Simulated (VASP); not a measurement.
SnTeS, 3 atoms in the cell. The cell holds a slab with vacuum, 3 atoms: a = 3.657 Å, b = 3.657 Å, c = 31.912 Å, α = 90.00°, β = 90.00°, γ = 120.00°. 

| Quantity | Value |
| --- | --- |
| Program | VASP 6.6.1 |
| Task | single point |
| Functional | PBEsol |
| Potentials or basis | VASP PAW PBE potentials, release 64 (Sn_d, S, Te) |
| Cutoff | 400 eV |
| k mesh | 6 × 6 × 1 |
| Occupations | fermi-dirac, width 0.02 eV |
| Spin | no spin polarisation |
| Dipole correction | yes |
| Further INCAR settings | ALGO = Normal; EDIFF = 1e-06; NBANDS = 20; NELMDL = -8 |

Potentials or basis: VASP PAW PBE potentials, release 64 (Sn_d, S, Te).

The run is started by

```bash
$ cat potpaw_PBE.64/Sn_d/POTCAR potpaw_PBE.64/S/POTCAR potpaw_PBE.64/Te/POTCAR > POTCAR
$ mpirun -np 1 vasp_std > vasp.out
```

Hardware: 1 thread of Intel Xeon 8481C, with other jobs on the host.

Estimate the wall time of this run.

Wall time 73 s on 1 thread of Intel Xeon 8481C (shared host), peak memory 0.35 GiB. Counts: scf iterations 27, k points 7.
